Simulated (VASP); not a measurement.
# HgS (P3_221) in VASP: relaxation of cell and atoms with LDA

Aim: the relaxation of cell and atoms of HgS with LDA.

All numbers are computed with VASP 6.6.1; they aren't measurements. Logs are shortened: lines on timing, memory, paths and dates and some standing lists are left out, and cuts for length are marked.

### 1 The cell of the first run

Symmetry: P3_221, No. 154, trigonal system. Conventional cell: a = 4.162 Å, b = 4.162 Å, c = 9.505 Å, α = 90.00°, β = 90.00°, γ = 120.00°. Within 3.3 Å of Hg (site symmetry 2) lie 6 S at 2.40 to 3.28 Å. Within 3.3 Å of S (site symmetry 2) lie 6 Hg at 2.40 to 3.28 Å.

### 2 Relaxation of cell and atoms, LDA

INCAR reads:

```
PREC     = Accurate       # precision mode
ENCUT    = 500            # plane-wave cutoff, eV
EDIFF    = 1E-7           # SCF threshold, eV
ISMEAR   = 0              # smearing method
SIGMA    = 0.02           # smearing width, eV
LREAL    = F              # projectors in reciprocal space
LASPH    = T              # aspherical terms in the spheres
NELM     = 120            # most SCF steps
ALGO     = Normal         # electronic algorithm
ISIF     = 3              # what is computed and relaxed
LWAVE    = F              # write WAVECAR
LCHARG   = F              # write CHGCAR
IBRION   = 2              # ionic algorithm
NSW      = 70             # ionic steps
EDIFFG   = -0.005         # ionic threshold
GGA_COMPAT= F            
NELMIN   = 4
```

KPOINTS reads:

```
Automatic mesh
0
Gamma
  9 9 4
```

POSCAR reads:

```
HgS
1.0
    4.1622835390      0.0000000000      0.0000000000
   -2.0811417695      3.6046432825      0.0000000000
    0.0000000000      0.0000000000      9.5048359081
Hg S
3 3
Direct
    0.7136168734      0.0000000000      0.6666666667
    0.0000000000      0.7136168734      0.3333333333
    0.2863831266      0.2863831266      0.0000000000
    0.4986027286      0.0000000000      0.1666666667
    0.0000000000      0.4986027286      0.8333333333
    0.5013972714      0.5013972714      0.5000000000
```

Potentials or basis: VASP PAW LDA potentials, release 64 (Hg, S).

Launch:

```
$ cat potpaw_LDA.64/Hg/POTCAR potpaw_LDA.64/S/POTCAR > POTCAR
$ mpirun -np 1 vasp_std > vasp.out
```

OUTCAR:

```text
PREC = Accurate
   ENCUT = 500
   EDIFF = 1E-7
   ISMEAR = 0
   LREAL = F
   LASPH = T
   NELM = 120
   ISIF = 3
   IBRION = 2
   NSW = 70
   EDIFFG = -0.005
   NELMIN = 4

 ion  position               nearest neighbor table
   1  0.714  0.000  0.667-   5 2.40   6 2.40   5 3.08   6 3.08   5 3.28   6 3.28   3 3.78   2 3.78

   2  0.000  0.714  0.333-   4 2.40   6 2.40   4 3.08   6 3.08   4 3.28   6 3.28   3 3.78   1 3.78

   3  0.286  0.286  0.000-   4 2.40   5 2.40   4 3.08   5 3.08   5 3.28   4 3.28   2 3.78   1 3.78

   4  0.499  0.000  0.167-   2 2.40   3 2.40   2 3.08   3 3.08   2 3.28   3 3.28
   5  0.000  0.499  0.833-   1 2.40   3 2.40   1 3.08   3 3.08   1 3.28   3 3.28
   6  0.501  0.501  0.500-   1 2.40   2 2.40   1 3.08   2 3.08   2 3.28   1 3.28

  LATTYP: Found a hexagonal cell.
 ALAT       =     4.1622835390
 C/A-ratio  =     2.2835628133

  Lattice vectors:

 A1 = (   4.1622835390,   0.0000000000,   0.0000000000)
 A2 = (  -2.0811417695,   3.6046432825,   0.0000000000)
 A3 = (   0.0000000000,   0.0000000000,   9.5048359081)

Analysis of symmetry for initial positions (statically):
=====================================================================
 Subroutine PRICEL returns:
 Original cell was already a primitive cell.

 Routine SETGRP: Setting up the symmetry group for a
 hexagonal supercell.

 Subroutine GETGRP returns: Found  6 space group operations
 (whereof  2 operations were pure point group operations)
 out of a pool of 24 trial point group operations.

The static configuration has the point symmetry C_2 .
 The point group associated with its full space group is D_3 .

Analysis of symmetry for dynamics (positions and initial velocities):
=====================================================================
 Subroutine PRICEL returns:
 Original cell was already a primitive cell.

 Routine SETGRP: Setting up the symmetry group for a
 hexagonal supercell.

 Subroutine GETGRP returns: Found  6 space group operations
 (whereof  2 operations were pure point group operations)
 out of a pool of 24 trial point group operations.

The dynamic configuration has the point symmetry C_2 .
 The point group associated with its full space group is D_3 .

 Subroutine INISYM returns: Found  6 space group operations
 (whereof  2 operations are pure point group operations),
 and found     1 'primitive' translations

----------------------------------------------------------------------------------------

                                     Primitive cell

  volume of cell :     142.6063

  direct lattice vectors                    reciprocal lattice vectors
     4.162283539  0.000000000  0.000000000     0.240252734  0.138709981  0.000000000
    -2.081141769  3.604643283  0.000000000     0.000000000  0.277419961  0.000000000
     0.000000000  0.000000000  9.504835908     0.000000000  0.000000000  0.105209602

  length of vectors
     4.162283539  4.162283539  9.504835908     0.277419961  0.277419961  0.105209602

  position of ions in fractional coordinates (direct lattice)
     0.713616873  0.000000000  0.666666667
     0.000000000  0.713616873  0.333333333
     0.286383127  0.286383127  0.000000000
     0.498602729  0.000000000  0.166666667
     0.000000000  0.498602729  0.833333333
     0.501397271  0.501397271  0.500000000

  ion indices of the primitive-cell ions
   primitive index   ion index
                 1           1
                 2           2
                 3           3
                 4           4
                 5           5
                 6           6

----------------------------------------------------------------------------------------

 KPOINTS: Automatic mesh

Automatic generation of k-mesh.
 Grid dimensions read from file:
 generate k-points for:    9    9    4

 Generating k-lattice:

  Cartesian coordinates                     Fractional coordinates (reciprocal lattice)
     0.026694748  0.015412220  0.000000000     0.111111111  0.000000000  0.000000000
     0.000000000  0.030824440  0.000000000     0.000000000  0.111111111  0.000000000
     0.000000000  0.000000000  0.026302400     0.000000000  0.000000000  0.250000000

  Length of vectors
     0.030824440  0.030824440  0.026302400

  Shift w.r.t. Gamma in fractional coordinates (k-lattice)
     0.000000000  0.000000000  0.000000000

 Subroutine IBZKPT returns following result:
 ===========================================

 Found     43 irreducible k-points:

 Following reciprocal coordinates:
            Coordinates               Weight
  0.000000  0.000000  0.000000      1.000000
  0.111111 -0.000000  0.000000      6.000000
  0.222222 -0.000000  0.000000      6.000000
  0.333333 -0.000000  0.000000      6.000000
  0.444444 -0.000000  0.000000      6.000000
  0.111111  0.111111  0.000000      6.000000
[... 16 lines left out ...]
  0.222222  0.111111  0.250000     12.000000
 -0.111111  0.333333  0.250000     12.000000
 [... further k-points ...]
   k-points           NKPTS =     43   k-points in BZ     NKDIM =     43   number of bands    NBANDS=     32
   number of dos      NEDOS =    301   number of ions     NIONS =      6
   total plane-waves  NPLWV =  63000
   dimension x,y,z NGX =    30 NGY =   30 NGZ =   70
   dimension x,y,z NGXF=    60 NGYF=   60 NGZF=  140
   ions per type =               3   3
   NGX,Y,Z   is equivalent  to a cutoff of  11.98, 11.98, 12.24 a.u.
   NGXF,Y,Z  is equivalent  to a cutoff of  23.96, 23.96, 24.49 a.u.
 SYSTEM =  unknown system
   PREC   = accura    normal or accurate (medium, high low for compatibility)
   ISTART =      0    job   : 0-new  1-cont  2-samecut
   ICHARG =      2    charge: 1-file 2-atom 10-const
   ISPIN  =      1    spin polarized calculation?
   LNONCOLLINEAR =      F non collinear calculations
   LSORBIT =      F    spin-orbit coupling
   LASPH  =      T    aspherical Exc in radial PAW
   ENCUT  =  500.0 eV  36.75 Ry    6.06 a.u.   7.59  7.59 17.33*2*pi/ulx,y,z
   NELM   =    120;   NELMIN=  4; NELMDL= -5     # of ELM steps
   EDIFF  = 0.1E-06   stopping-criterion for ELM
   LREAL  =      F    real-space projection
   EDIFFG = -.5E-02   stopping-criterion for IOM
   NSW    =     70    number of steps for IOM
   IBRION =      2    ionic relax: 0-MD 1-quasi-New 2-CG
   NFREE  =      1    steps in history (QN), initial steepest desc. (CG)
   ISIF   =      3    stress and relaxation
   ISYM   =      2    0-nonsym 1-usesym 2-fastsym
   POTIM  = 0.5000    time-step for ionic-motion
   TEBEG  =    0.0;   TEEND  =   0.0 temperature during run
   PSTRESS=    0.0 pullay stress
   NELECT =      54.0000    total number of electrons
   NUPDOWN=      -1.0000    fix difference up-down
   EMIN   =  10.00;   EMAX   =-10.00  energy-range for DOS
   EFERMI =   0.00;   METHOD = LEGACY
   ISMEAR =     0;   SIGMA  =   0.02  broadening in eV -4-tet -1-fermi 0-gaus
   EFERMI_NEDOS =   21; number of points for ismear=-14 and -15
   IALGO  =     38    algorithm
   IMIX   =      4    mixing-type and parameters
     AMIX     =   0.40;   BMIX     =  1.00
     AMIX_MAG =   1.60;   BMIX_MAG =  1.00
  volume/ion in A,a.u.               =      23.77       160.39
  Fermi-wavevector in a.u.,A,eV,Ry     =   1.184386  2.238165 19.085844  1.402770
  Thomas-Fermi vector in A             =   2.320601
   LORBIT       =      0    0 simple, 1 ext, 2 COOP (PROOUT), +10 PAW based schemes
   GGA     = CA    functional components
   LHFCALC =     F    Hartree Fock is set to
   AEXX    =    0.0000 exact exchange contribution
   IVDW    =     0    specifies the selected vdW correction
   LEPSILON=     F    determine dielectric tensor
   LRPA    =     F    only Hartree local field effects (RPA)
 conjugate gradient relaxation of ions
 non-spin polarized calculation
 Gauss-broadening in eV      SIGMA  =   0.02
  energy-cutoff  :      500.00
  volume of cell :      142.61
 maximum number of plane-waves:      3658
   NGX = 15   NGY = 15   NGZ = 35

--------------------------------------- Ionic step        1  -------------------------------------------

 number of electron      54.0000003 magnetization

 Free energy of the ion-electron system (eV)
  ---------------------------------------------------
  ext. energy  EPLUGINS =         0.00000000
  ---------------------------------------------------
  free energy    TOTEN  =       -17.77625268 eV

  energy without entropy =      -17.77625268  energy(sigma->0) =      -17.77625268

------------------------ aborting loop because EDIFF is reached ----------------------------------------

  FORCE on cell =-STRESS in cart. coord.  units (eV):
  Direction    XX          YY          ZZ          XY          YZ          ZX
  --------------------------------------------------------------------------------------
  -------------------------------------------------------------------------------------
  Total       -2.3780704     -2.3780704     -2.7622848      0.0000000     -0.0000000      0.0000000
  in kB      -26.7175548    -26.7175548    -31.0341932      0.0000000     -0.0000000      0.0000000
  external PRESSURE =     -28.1564343 kB  Pullay stress =       0.0000000 kB
[... 101 lines left out ...]
  FREE ENERGIE OF THE ION-ELECTRON SYSTEM (eV)
  ---------------------------------------------------
  free  energy   TOTEN  =       -17.8265464071 eV

  energy  without entropy=      -17.8265464071  energy(sigma->0) =      -17.82654641

[... ionic steps 4 to 19 ...]

--------------------------------------- Ionic step       20  -------------------------------------------

 number of electron      53.9999998 magnetization

------------------------ aborting loop because EDIFF is reached ----------------------------------------

  FORCE on cell =-STRESS in cart. coord.  units (eV):
  Direction    XX          YY          ZZ          XY          YZ          ZX
  --------------------------------------------------------------------------------------
  -------------------------------------------------------------------------------------
  Total        0.0008607      0.0008607     -0.0148357     -0.0000000     -0.0000000      0.0000000
  in kB        0.0105165      0.0105165     -0.1812780     -0.0000000     -0.0000000      0.0000000
  external PRESSURE =      -0.0534150 kB  Pullay stress =       0.0000000 kB
[... 65 lines left out ...]
  energy  without entropy=      -17.8706648722  energy(sigma->0) =      -17.87066487

--------------------------------------- Ionic step       22  -------------------------------------------

 number of electron      53.9999998 magnetization

 Free energy of the ion-electron system (eV)
  ---------------------------------------------------
  ext. energy  EPLUGINS =         0.00000000
  ---------------------------------------------------
  free energy    TOTEN  =       -17.87066970 eV

  energy without entropy =      -17.87066970  energy(sigma->0) =      -17.87066970

 E-fermi :   3.0405     XC(G=0): -10.5458

 val. band max:        2.9495928198   @ k =   0.0000   0.1111   0.2500
 cond. band min:       3.8240575720   @ k =   0.0000   0.0000   0.0000
 fundamental gap:      0.8744647522
 Fermi energy:         3.0404901301

 k-point     1 :       0.0000    0.0000    0.0000
  band No.  band energies     occupation
      1     -10.6575      2.00000
      2      -9.6427      2.00000
      3      -9.6427      2.00000
      4      -4.5028      2.00000
      5      -4.5028      2.00000
      6      -4.1189      2.00000
[... 829 lines left out ...]
     31       7.2280      0.00000
     32       8.1874      0.00000

 [... further k-points ...]

------------------------ aborting loop because EDIFF is reached ----------------------------------------

  FORCE on cell =-STRESS in cart. coord.  units (eV):
  Direction    XX          YY          ZZ          XY          YZ          ZX
  --------------------------------------------------------------------------------------
  -------------------------------------------------------------------------------------
  Total        0.0102072      0.0102072      0.0063624      0.0000000      0.0000000     -0.0000000
  in kB        0.1247411      0.1247411      0.0777543      0.0000000      0.0000000     -0.0000000
  external PRESSURE =       0.1090788 kB  Pullay stress =       0.0000000 kB
[... 21 lines left out ...]
  FREE ENERGIE OF THE ION-ELECTRON SYSTEM (eV)
  ---------------------------------------------------
  free  energy   TOTEN  =       -17.8706696951 eV

  energy  without entropy=      -17.8706696951  energy(sigma->0) =      -17.87066970

 reached required accuracy - stopping structural energy minimisation
```

It took 68 min on 1 thread of Intel Xeon 8259CL, shared host; peak memory 0.31 GiB.

What came out:

```yaml
Free_energy: -17.8707 eV
Relaxed_volume: 21.85 Å³/atom
Relaxed_cell: a = 4.035 Å, b = 4.035 Å, c = 9.298 Å, α = 90.00°, β = 90.00°, γ = 120.00°
Space_group_after_relaxing_to_0.1_Å: P3_221 (No. 154)
Energy_gained_by_relaxing: 15.7 meV/atom
Ionic_steps: 22
Pressure_after_relaxing: 0.0 GPa
Largest_force_after_relaxing: 0.005 eV/Å
Band_gap_on_the_k_mesh: 0.87 eV (least direct gap 0.93 eV)
```

Forces on the atoms (eV/Å):
```
Hg   0.005  0.000  0.000
Hg  -0.002  0.004  0.000
Hg  -0.002 -0.004  0.000
S    0.000  0.000  0.000
S    0.000  0.000  0.000
S    0.000  0.000  0.000
```

The path:
```tsv
step	energy change (eV)	largest force (eV/Å)	pressure (GPa)	volume (Å³)
1	0.0000	0.1510	-2.82	142.61
2	-0.0313	0.4351	1.80	134.16
3	-0.0503	0.2008	-0.11	137.25
4	-0.0562	0.1712	-0.08	136.67
5	-0.0689	0.0885	0.01	134.90
6	-0.0719	0.1408	0.37	131.42
7	-0.0742	0.1197	0.21	132.77
8	-0.0774	0.1027	-0.47	133.49
9	-0.0774	0.1016	-0.52	133.54
10	-0.0792	0.0953	-0.48	133.40
11	-0.0838	0.0767	-0.39	132.99
12	-0.0902	0.0412	-0.19	132.17
13	-0.0917	0.0474	0.27	130.53
14	-0.0929	0.0246	0.08	131.18
15	-0.0936	0.0104	-0.04	131.29
16	-0.0940	0.0094	-0.19	131.44
17	-0.0944	0.0072	0.05	131.04
18	-0.0944	0.0065	0.04	131.06
19	-0.0944	0.0055	0.01	131.10
20	-0.0944	0.0053	-0.01	131.12
21	-0.0944	0.0052	-0.01	131.13
22	-0.0944	0.0047	0.01	131.10
```

Final structure:
```xyz
6
Lattice="4.0350 0.0000 0.0000 -2.0175 3.4944 0.0000 0.0000 0.0000 9.2980" Properties=species:S:1:pos:R:3 pbc="T T T"
Hg    2.7402    0.0000    6.1986
Hg   -1.3701    2.3731    3.0993
Hg    0.6474    1.1213    0.0000
S     2.1101    0.0000    1.5497
S     2.9800    1.8274    7.7483
S     0.9625    1.6670    4.6490
```

Levels at points of the mesh, in eV from the valence-band top:
| k point | band 24 | band 25 | band 26 | band 27 | band 28 | band 29 | band 30 | band 31 |
| --- | --- | --- | --- | --- | --- | --- | --- | --- |
| (0.00, 0.00, 0.00) | -1.29 | -0.45 | -0.05 | -0.05 | 0.87 | 3.02 | 3.02 | 4.94 |
| (0.00, 0.00, 0.50) | -1.42 | -0.08 | -0.03 | -0.03 | 1.91 | 1.91 | 2.74 | 4.69 |

Caveat: spin-orbit coupling is left out, which moves the levels of the heavy elements. LDA usually gives volumes a few per cent too small.
